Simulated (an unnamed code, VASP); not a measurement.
# Mg4TiN in VASP and in the unnamed code

```
Mg Ti N
1.0
     0.00000    4.33692    4.33692
     4.33692    0.00000    4.33692
     4.33692    4.33692    0.00000
Mg Ti N
4 1 1
Direct
  0.37916 0.37916 0.37916
  0.37916 0.37916 0.86251
  0.37916 0.86251 0.37916
  0.86251 0.37916 0.37916
  0.75000 0.75000 0.75000
  0.25000 0.25000 0.25000
```

Alike in both runs: functional PBE; k mesh 4 × 4 × 4; occupations gaussian, width 0.1 eV; collinear spin.

The unnamed code relaxed the structure, and its values are those at the end. VASP's run is a single point on that final structure, the one shown.

```csv
,VASP,unnamed code
version,VASP 6.6.1,unnamed code
potentials or method,"VASP PAW PBE potentials, release 64 (Mg, Ti_sv, N)","scalar-relativistic, plane waves, PAW"
plane-wave cutoff (eV),520,420
valence electrons in the cell,25,57
```

|  | VASP | unnamed code | unnamed code less VASP |
| --- | --- | --- | --- |
| gap on the k mesh at the Fermi level (eV) | none | none | - |
| pressure (GPa) | -0.3 | 0.3 | +0.61 |
| rms of the force components (eV/Å) | 0.132 | 0.002 | -0.1305 |
| net moment per atom (μB) | 0.01 | 0.61 | +0.605 |
| size of the moment on the site where the two differ most (μB) | 0.08 | 2.28 | +2.203 |

The net moments are unlike, so the other rows may belong to different states. Site moments also hang on the region over which each program counts them. A gap of «none» marks a metal or a gap that the smearing closes. VASP's potentials hold 25 valence electrons a cell and the unnamed code's 57, so a difference there can come from the potentials and not from the codes.

How long it took:

|  | VASP | unnamed code |
| --- | --- | --- |
| wall time | not given | 72 s |
| run on | 1 core | 1 thread |
| processor | Intel Xeon Platinum 8259CL (Skylake/Cascade Lake) | Intel Xeon Platinum 8259CL (Skylake/Cascade Lake) |
| launch command | `mpirun -np 1 vasp_std > vasp.out` | `dft run input.yaml --threads 1 --pin off --max-ram 2560MiB --backend cpu --events-out ev --progress --plain --runs-dir out` |

Each time is that of a single run on a host shared with other jobs, which can slow it. The unnamed code's time covers its whole relaxation, of 10 steps. The unnamed code was a development build. These times show the scale of the cost.
